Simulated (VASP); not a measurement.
# WC (I4/mmm) in VASP: a series of runs

WC is run at these levels: r2SCAN; tasks: single point.

Program: VASP 6.6.1. These are calculated values, not measurements. Logs are shortened: lines on timing, memory, paths and dates and some standing lists are left out, and cuts for length are marked.

## (1) The cell of the first run

It takes space group I4/mmm (No. 139, tetragonal). The conventional cell has a = 3.481 Å, b = 3.481 Å, c = 3.480 Å, α = 90.00°, β = 90.00°, γ = 90.00°. W (site symmetry 4/mmm) has 2 C at 1.74 Å within 2.3 Å. Within 2.3 Å of C (site symmetry 4/mmm) lie 2 W at 1.74 Å.

## (2) Single point, r2SCAN

POSCAR

```
WC
1.0
    0.0000000000      2.4613284764      1.7401592328
    2.4613284764      0.0000000000      1.7401592328
    2.4613284764      2.4613284764      0.0000000000
W C
1 1
Direct
    0.0000000000      0.0000000000      0.0000000000
    0.5000000000      0.5000000000      0.5000000000
```

INCAR.step1

```
ALGO = Normal
EDIFF = 1E-4
ENCUT = 520
GGA = PE
ISMEAR = 0
LASPH = True
LCHARG = False
LREAL = False
LWAVE = True
NBANDS = 16
NELM = 80
PREC = Accurate
SIGMA = 0.15
```

INCAR.step2

```
ALGO = Normal
EDIFF = 1E-6
ENCUT = 520
ISIF = 2
ISMEAR = 0
ISTART = 1
LASPH = True
LCHARG = False
LMIXTAU = True
LREAL = False
LWAVE = False
METAGGA = R2SCAN
NBANDS = 16
NELM = 80
PREC = Accurate
SIGMA = 0.15
```

KPOINTS

```
k-points
0
Gamma
  20 20 20
```

Potentials or basis: VASP PAW PBE potentials, release 64 (W_sv, C).

On the command line:

```sh
> cat potpaw_PBE.64/W_sv/POTCAR potpaw_PBE.64/C/POTCAR > POTCAR
> cp INCAR.step1 INCAR
> mpirun -np 1 vasp_std > vasp.out
> cp INCAR.step2 INCAR
> mpirun -np 1 vasp_std > vasp.out
```

OUTCAR:

```text
EDIFF = 1E-6
   ENCUT = 520
   ISIF = 2
   ISMEAR = 0
   ISTART = 1
   LASPH = True
   LREAL = False
   METAGGA = R2SCAN
   NELM = 80
   PREC = Accurate

 ion  position               nearest neighbor table
   1  0.000  0.000  0.000-   2 1.74   2 1.74   2 2.46   2 2.46   2 2.46   2 2.46
   2  0.500  0.500  0.500-   1 1.74   1 1.74   1 2.46   1 2.46   1 2.46   1 2.46

  LATTYP: Found a body centered tetragonal cell.
 ALAT       =     3.4808441128
 C/A-ratio  =     0.9998489886

  Lattice vectors:

 A1 = (   0.0000000000,  -2.4613284764,  -1.7401592328)
 A2 = (   0.0000000000,   2.4613284764,  -1.7401592328)
 A3 = (   2.4613284764,   0.0000000000,   1.7401592328)

Analysis of symmetry for initial positions (statically):
=====================================================================
 Subroutine PRICEL returns:
 Original cell was already a primitive cell.

 Routine SETGRP: Setting up the symmetry group for a
 body centered tetragonal supercell.

 Subroutine GETGRP returns: Found 16 space group operations
 (whereof 16 operations were pure point group operations)
 out of a pool of 16 trial point group operations.

The static configuration has the point symmetry D_4h.

Analysis of symmetry for dynamics (positions and initial velocities):
=====================================================================
 Subroutine PRICEL returns:
 Original cell was already a primitive cell.

 Routine SETGRP: Setting up the symmetry group for a
 body centered tetragonal supercell.

 Subroutine GETGRP returns: Found 16 space group operations
 (whereof 16 operations were pure point group operations)
 out of a pool of 16 trial point group operations.

The dynamic configuration has the point symmetry D_4h.

 Subroutine INISYM returns: Found 16 space group operations
 (whereof 16 operations are pure point group operations),
 and found     1 'primitive' translations

----------------------------------------------------------------------------------------

                                     Primitive cell

  volume of cell :      21.0842

  direct lattice vectors                    reciprocal lattice vectors
     0.000000000  2.461328476  1.740159233    -0.203142329  0.203142329  0.287330027
     2.461328476  0.000000000  1.740159233     0.203142329 -0.203142329  0.287330027
     2.461328476  2.461328476  0.000000000     0.203142329  0.203142329 -0.287330027

  length of vectors
     3.014347695  3.014347695  3.480844113     0.406315341  0.406315341  0.406315341

  position of ions in fractional coordinates (direct lattice)
[... 79 lines left out ...]
   EDIFF  = 0.1E-05   stopping-criterion for ELM
   LREAL  =      F    real-space projection
   EDIFFG = 0.1E-04   stopping-criterion for IOM
   NSW    =      0    number of steps for IOM
   IBRION =     -1    ionic relax: 0-MD 1-quasi-New 2-CG
   NFREE  =      0    steps in history (QN), initial steepest desc. (CG)
   ISIF   =      2    stress and relaxation
   ISYM   =      2    0-nonsym 1-usesym 2-fastsym
   POTIM  = 0.5000    time-step for ionic-motion
   TEBEG  =    0.0;   TEEND  =   0.0 temperature during run
   PSTRESS=    0.0 pullay stress
   NELECT =      18.0000    total number of electrons
   NUPDOWN=      -1.0000    fix difference up-down
   EMIN   =  10.00;   EMAX   =-10.00  energy-range for DOS
   EFERMI =   0.00;   METHOD = LEGACY
   ISMEAR =     0;   SIGMA  =   0.15  broadening in eV -4-tet -1-fermi 0-gaus
   EFERMI_NEDOS =   21; number of points for ismear=-14 and -15
   IALGO  =     38    algorithm
   IMIX   =      4    mixing-type and parameters
     AMIX     =   0.40;   BMIX     =  1.00
     AMIX_MAG =   1.60;   BMIX_MAG =  1.00
  volume/ion in A,a.u.               =      10.54        71.14
  Fermi-wavevector in a.u.,A,eV,Ry     =   1.553029  2.934800 32.815887  2.411900
  Thomas-Fermi vector in A             =   2.657319
   LORBIT       =      0    0 simple, 1 ext, 2 COOP (PROOUT), +10 PAW based schemes
   METAGGA = R2SCAN    functional components
   LHFCALC =     F    Hartree Fock is set to
   AEXX    =    0.0000 exact exchange contribution
   IVDW    =     0    specifies the selected vdW correction
   LEPSILON=     F    determine dielectric tensor
   LRPA    =     F    only Hartree local field effects (RPA)
 non-spin polarized calculation
 Gauss-broadening in eV      SIGMA  =   0.15
  energy-cutoff  :      520.00
  volume of cell :       21.08
 maximum number of plane-waves:       586
   NGX = 11   NGY = 11   NGZ = 13

 number of electron      18.0000001 magnetization

 Free energy of the ion-electron system (eV)
  ---------------------------------------------------
  ext. energy  EPLUGINS =         0.00000000
  ---------------------------------------------------
  free energy    TOTEN  =       -56.15289985 eV

  energy without entropy =      -56.13730995  energy(sigma->0) =      -56.14510490

 E-fermi :  12.2467     XC(G=0): -14.6055

 val. band max:       12.2405778805   @ k =  -0.3000   0.2000   0.0000
 cond. band min:      12.2507478120   @ k =  -0.4500   0.0000   0.2500
 fundamental gap:      0.0101699315
 Fermi energy:        12.2466950726

 k-point     1 :       0.0000    0.0000    0.0000
  band No.  band energies     occupation
      1     -64.5938      2.00000
      2     -28.8767      2.00000
      3     -27.9291      2.00000
      4     -27.9291      2.00000
      5      -4.7514      2.00000
      6       8.5285      2.00000
[... 433 lines left out ...]
      3     -28.1168      2.00000
      4     -28.0982      2.00000
      5      -1.5751      2.00000
      6       3.4019      2.00000
[... 8 lines left out ...]
     15      25.5258      0.00000
     16      29.5063      0.00000

 [... further k-points ...]

------------------------ aborting loop because EDIFF is reached ----------------------------------------

  FORCE on cell =-STRESS in cart. coord.  units (eV):
  Direction    XX          YY          ZZ          XY          YZ          ZX
  --------------------------------------------------------------------------------------
  -------------------------------------------------------------------------------------
  Total       -3.2396768     -3.2396768     41.1024113      0.0000000     -0.0000000     -0.0000000
  in kB     -246.1807761   -246.1807761   3123.3434624      0.0000000     -0.0000000     -0.0000000
  external PRESSURE =     876.9939701 kB  Pullay stress =       0.0000000 kB

 VOLUME and BASIS-vectors are now :
 -----------------------------------------------------------------------------
  energy-cutoff  :      520.00
  volume of cell :       21.08
      direct lattice vectors                 reciprocal lattice vectors
     0.000000000  2.461328476  1.740159233    -0.203142329  0.203142329  0.287330027
     2.461328476  0.000000000  1.740159233     0.203142329 -0.203142329  0.287330027
     2.461328476  2.461328476  0.000000000     0.203142329  0.203142329 -0.287330027

 POSITION                                       TOTAL-FORCE (eV/Angst)
 -----------------------------------------------------------------------------------
      0.00000      0.00000      0.00000         0.000000     -0.000000     -0.000000
      2.46133      2.46133      1.74016        -0.000000      0.000000      0.000000
 -----------------------------------------------------------------------------------
    total drift:                                0.000000     -0.000000     -0.000000

  FREE ENERGIE OF THE ION-ELECTRON SYSTEM (eV)
  ---------------------------------------------------
  free  energy   TOTEN  =       -56.1528998500 eV

  energy  without entropy=      -56.1373099465  energy(sigma->0) =      -56.14510490
```

OUTCAR.step1:

```text
EDIFF = 1E-4
   ENCUT = 520
   GGA = PE
   ISMEAR = 0
   LASPH = True
[... 677 lines left out ...]
 -----------------------------------------------------------------------------------
      0.00000      0.00000      0.00000         0.000000     -0.000000      0.000000
      2.46133      2.46133      1.74016        -0.000000      0.000000      0.000000
 -----------------------------------------------------------------------------------
    total drift:                                0.000000     -0.000000     -0.000000

  FREE ENERGIE OF THE ION-ELECTRON SYSTEM (eV)
  ---------------------------------------------------
  free  energy   TOTEN  =       -17.0613023842 eV

  energy  without entropy=      -17.0451800992  energy(sigma->0) =      -17.05324124
```

Run time: 5.7 min. Hardware: 1 thread of Intel Xeon 6975P-C (Granite Rapids), shared host; peak memory 0.33 GiB.

Results:

- Free energy: -56.1529 eV
- Pressure: 87.7 GPa
- Band gap on the k mesh: zero (bands 9 and 10 overlap by 3.63 eV)

Stress tensor (GPa, compression positive):
```
-24.62   0.00   0.00
  0.00 -24.62   0.00
  0.00   0.00 312.33
```

Caveat: the stress differs along the axes, from -25 to 312 GPa; the PAW data sets were made with another functional, which shifts forces and pressure a little; spin-orbit coupling is left out, which moves the levels of the heavy elements.

## (3) Single point, r2SCAN

POSCAR

```
WC
1.0
    0.0000000000      1.9535577063      2.7623305968
    1.9535577063      0.0000000000      2.7623305968
    1.9535577063      1.9535577063      0.0000000000
W C
1 1
Direct
    0.0000000000      0.0000000000      0.0000000000
    0.5000000000      0.5000000000      0.5000000000
```

INCAR.step1

```
SYSTEM = WC
  ALGO = Normal
  EDIFF = 1E-4
  ENCUT = 520
  GGA = PE
  ISMEAR = 0
  LASPH = .True.
  LCHARG = .False.
  LREAL = .False.
  LWAVE = .True.
  NBANDS = 16
  NELM = 100
  PREC = Accurate
  SIGMA = 0.15
```

INCAR.step2

```
SYSTEM = WC
  ALGO = Normal
  EDIFF = 1E-7
  ENCUT = 520
  ISIF = 2
  ISMEAR = 0
  ISTART = 1
  LASPH = .True.
  LCHARG = .False.
  LMIXTAU = .True.
  LREAL = .False.
  LWAVE = .False.
  METAGGA = R2SCAN
  NBANDS = 16
  NELM = 100
  PREC = Accurate
  SIGMA = 0.15
```

KPOINTS

```
k-points
0
Gamma
  20 20 20
  0 0 0
```

Potentials or basis: VASP PAW PBE potentials, release 64 (W_sv, C).

On the command line:

```sh
> cat potpaw_PBE.64/W_sv/POTCAR potpaw_PBE.64/C/POTCAR > POTCAR
> cp INCAR.step1 INCAR
> mpirun -np 1 vasp_std > vasp.out
> cp INCAR.step2 INCAR
> mpirun -np 1 vasp_std > vasp.out
```

Run time: 9 min. Hardware: 1 thread of Intel Xeon 6975P-C (Granite Rapids), shared host; peak memory 0.35 GiB.

The run converged. Its results:

```yaml
Free_energy: -58.5328 eV
Pressure: 74.6 GPa
Band_gap_on_the_k_mesh: zero (bands 9 and 10 overlap by 4.05 eV)
```

Stress tensor (GPa, compression positive):
```
119.20   0.00   0.00
  0.00 119.20   0.00
  0.00   0.00 -14.60
```

Levels at points of the mesh, in eV from the Fermi level:
```csv
k point,band 6,band 7,band 8,band 9,band 10,band 11,band 12,band 13
"(0.00, 0.00, 0.00)",-5.25,-4.40,-1.95,-0.45,-0.45,-0.39,-0.39,1.08
"(0.50, 0.00, 0.00)",-10.33,-7.80,-7.52,1.51,1.65,4.21,4.45,6.01
"(0.50, 0.50, 0.00)",-7.09,-6.06,-0.91,-0.91,1.40,2.19,2.19,3.43
"(0.50, 0.00, 0.50)",-5.08,-3.85,-2.67,-2.40,-0.45,0.36,5.27,9.06
```

Caveat: the stress differs along the axes, from -15 to 119 GPa; the PAW data sets were made with another functional, which shifts forces and pressure a little; spin-orbit coupling is left out, which moves the levels of the heavy elements.

## (4) Single point, r2SCAN

POSCAR

```
WC
1.0
    0.0000000000      2.3147445612      1.9675328770
    2.3147445612      0.0000000000      1.9675328770
    2.3147445612      2.3147445612      0.0000000000
W C
1 1
Direct
    0.0000000000      0.0000000000      0.0000000000
    0.5000000000      0.5000000000      0.5000000000
```

INCAR.step1

```
SYSTEM = WC
  PREC = Accurate
  ENCUT = 520
  ISMEAR = 0
  SIGMA = 0.15
  LREAL = .False.
  LASPH = .True.
  NELM = 80
  NBANDS = 16
  GGA = PE
  ALGO = Normal
  EDIFF = 1E-4
  LWAVE = .True.
  LCHARG = .False.
```

INCAR.step2

```
SYSTEM = WC
  PREC = Accurate
  ENCUT = 520
  EDIFF = 1E-6
  ISMEAR = 0
  SIGMA = 0.15
  LREAL = .False.
  LASPH = .True.
  NELM = 80
  ALGO = Normal
  ISIF = 2
  LWAVE = .False.
  LCHARG = .False.
  METAGGA = R2SCAN
  LMIXTAU = .True.
  NBANDS = 16
  ISTART = 1
```

KPOINTS

```
Automatic mesh
0
Gamma
  20 20 20
  0 0 0
```

On the command line:

```sh
> cat potpaw_PBE.64/W_sv/POTCAR potpaw_PBE.64/C/POTCAR > POTCAR
> cp INCAR.step1 INCAR
> mpirun -np 1 vasp_std > vasp.out
> cp INCAR.step2 INCAR
> mpirun -np 1 vasp_std > vasp.out
```

Wall time 3 min (1 thread of Intel Xeon 6975P-C (Granite Rapids), shared host); peak memory 0.32 GiB.

The run converged. Its results:

* Free energy: -59.8415 eV
* Pressure: 18.6 GPa
* Band gap on the k mesh: zero (bands 9 and 10 overlap by 3.34 eV)

Stress tensor (GPa, compression positive):
```
-22.28   0.00   0.00
  0.00 -22.28   0.00
  0.00   0.00 100.50
```

Levels at points of the mesh, in eV from the Fermi level:
```csv
k point,band 6,band 7,band 8,band 9,band 10,band 11,band 12,band 13
"(0.00, 0.00, 0.00)",-3.25,-3.25,-1.87,-1.42,-1.42,-1.38,-1.35,-0.43
"(0.50, 0.00, 0.00)",-10.16,-7.23,-7.22,0.53,2.15,3.24,5.13,7.61
"(0.50, 0.50, 0.00)",-5.92,-4.22,-3.44,-3.44,1.38,2.26,2.26,6.84
"(0.50, 0.00, 0.50)",-6.41,-5.62,-2.45,-1.73,0.09,1.56,2.86,5.16
```

Caveat: the stress differs along the axes, from -22 to 101 GPa; the PAW data sets were made with another functional, which shifts forces and pressure a little; spin-orbit coupling is left out, which moves the levels of the heavy elements.

## (5) Summary

| cell | gap on the mesh (eV) | pressure (GPa) |
| --- | --- | --- |
| a = 3.014, b = 3.014, c = 3.481 Å, angles 54.7, 54.7, 70.5°, 2 atoms | none | 87.7 |
| a = 3.383, b = 3.383, c = 2.763 Å, angles 65.9, 65.9, 48.2°, 2 atoms | none | 74.6 |
| a = 3.038, b = 3.038, c = 3.274 Å, angles 57.4, 57.4, 65.2°, 2 atoms | none | 18.6 |

Alike in all rows: task single point; level r2SCAN; potentials or basis VASP PAW PBE potentials, release 64 (W_sv, C); no spin polarisation; k mesh 20 × 20 × 20; cutoff (eV) 520; smearing gaussian 0.15 eV.

Caveats: the PAW data sets were made with another functional, which shifts forces and pressure a little; spin-orbit coupling is left out, which moves the levels of the heavy elements; the stress differs along the axes, from -25 to 312 GPa (at least some runs); the stress differs along the axes, from -15 to 119 GPa (at least some runs); the stress differs along the axes, from -22 to 101 GPa (at least some runs).

Total energies depend on the potentials used, so only differences within one code and one set of settings carry meaning.
